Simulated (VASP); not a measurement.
**InP: single point with PBE**

The system is InP.

```
In P
1.0
     0.00000    2.95198    2.95198
     2.95198    0.00000    2.95198
     2.95198    2.95198    0.00000
In P
1 1
Direct
  0.00000 0.00000 0.00000
  0.25000 0.25000 0.25000
```

```
Program                : VASP 6.6.1
Task                   : single point
Functional             : PBE
Potentials or basis    : VASP PAW PBE potentials, release 64 (In_d, P)
Cutoff                 : 500 eV
k mesh                 : 7 × 7 × 7
Occupations            : gaussian, width 0.01 eV
Spin                   : non-collinear spin, zero start, spin-orbit coupling
Starting moments       : [[0, 0, 0], [0, 0, 0]] μB
Dipole correction      : no
Further INCAR settings : ALGO = Normal; EDIFF = 1e-06; NBANDS = 30
```

* Pressure: 1.7 GPa
* Net moment: 0.00 μB per cell
* Valence electrons inside the program's atomic spheres: In 11.47; P 2.52

Moments on the atoms (μB; x, y, z):
```
In  0.00 0.00 0.00
P   0.00 0.00 0.00
```

It took 2.1 min on 1 thread of Intel(R) Xeon(R) Processor (Emerald Rapids) (shared host), peak memory 0.3 GiB.
